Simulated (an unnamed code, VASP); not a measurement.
**TaAs: VASP beside the unnamed code**

Contents of INCAR:

```
ALGO     = Normal         # electronic algorithm
EDIFF    = 1E-6           # SCF threshold, eV
ENCUT    = 520            # plane-wave cutoff, eV
GGA      = PE             # functional
ISIF     = 2              # what is computed and relaxed
ISMEAR   = 0              # smearing method
LASPH    = True           # aspherical terms in the spheres
LCHARG   = True           # write CHGCAR
LELF     = True           # ELF
LREAL    = False          # projectors in reciprocal space
LVHAR    = True         
LWAVE    = False          # write WAVECAR
NBANDS   = 24             # bands
NELM     = 60             # most SCF steps
PREC     = Accurate       # precision mode
SIGMA    = 0.15           # smearing width, eV
```

The input KPOINTS:

```
k-points
0
Gamma
  20 20 20
```

File POSCAR:

```
TaAs
1.0
   -1.5929326983      1.5929326983      5.3979104317
    1.5929326983     -1.5929326983      5.3979104317
    1.5929326983      1.5929326983     -5.3979104317
Ta As
2 2
Direct
    0.5001741996      0.0001741996      0.5000000000
    0.7501741996      0.7501741996      0.0000000000
    0.0824252204      0.5824252204      0.5000000000
    0.3324252204      0.3324252204      0.0000000000
```

Input for the unnamed code:

```yaml
crystal:
  lattice:
    - [-1.5929326983, 1.5929326983, 5.3979104317]
    - [1.5929326983, -1.5929326983, 5.3979104317]
    - [1.5929326983, 1.5929326983, -5.3979104317]
  atoms:
    - { symbol: Ta, position: [0.5001741996, 0.0001741996, 0.5] }
    - { symbol: Ta, position: [0.7501741996, 0.7501741996, 0.0] }
    - { symbol: As, position: [0.0824252204, 0.5824252204, 0.5] }
    - { symbol: As, position: [0.3324252204, 0.3324252204, 0.0] }
basis:
  ecutwfc: 420
kpoints:
  mp_grid: { grid: [20, 20, 20] }
hamiltonian:
  xc: pbe
scf:
  occupations: { method: gaussian, width: 0.15 }
output:
  forces: true
  stress: true
  eigenvalues: true
```

Change from the starting cell: strain -0.080 along x and y, -0.080 along z, atoms carried along.

Alike in both runs: task single point; functional PBE; k mesh 20 × 20 × 20; occupations gaussian, width 0.15 eV; no spin polarisation.

|  | VASP | unnamed code |
| --- | --- | --- |
| version | VASP 6.6.1 | unnamed code |
| potentials or method | VASP PAW PBE potentials, release 64 (Ta_pv, As) | scalar-relativistic, plane waves, PAW |
| plane-wave cutoff (eV) | 520 | 420 |
| valence electrons in the cell | 32 | 56 |

The unnamed code gave:

```
gap on the k mesh at the Fermi level (eV)                     : none
pressure (GPa)                                                : 76.2
traceless stress, the component that is largest in VASP (GPa) : -7.22
rms of the force components (eV/Å)                            : 0.119
```

Question: Which values does VASP return?

Answer: gap on the k mesh at the Fermi level (eV): none; pressure (GPa): 77.9; traceless stress, the component that is largest in VASP (GPa): -7.45; rms of the force components (eV/Å): 0.122.

Atom by atom the forces differ by 0.003 eV/Å (rms over components). A gap of «none» marks a metal or a gap that the smearing closes. Both programs put the cell under a high pressure, so it lies far from rest at this level. With one functional, cell and mesh, what is left measures potentials, basis and numerics. VASP's potentials hold 32 valence electrons a cell and the unnamed code's 56, so a difference there can come from the potentials and not from the codes.

Spin-orbit coupling is off throughout. Noted on VASP's run: the cell as given lies far from equilibrium.

Time and hardware:

- unnamed code: 22 s of wall time on 2 threads of an Intel Xeon 6975P-C (Granite Rapids), started by `dft run input.yaml --threads 2 --pin off --max-ram 5120MiB --backend cpu --events-out ev --progress --plain --runs-dir out`.

Each time is that of a single run on a host shared with other jobs, which can slow it. A run may also have computed things that aren't shown. The unnamed code was a development build. These times show the scale of the cost.
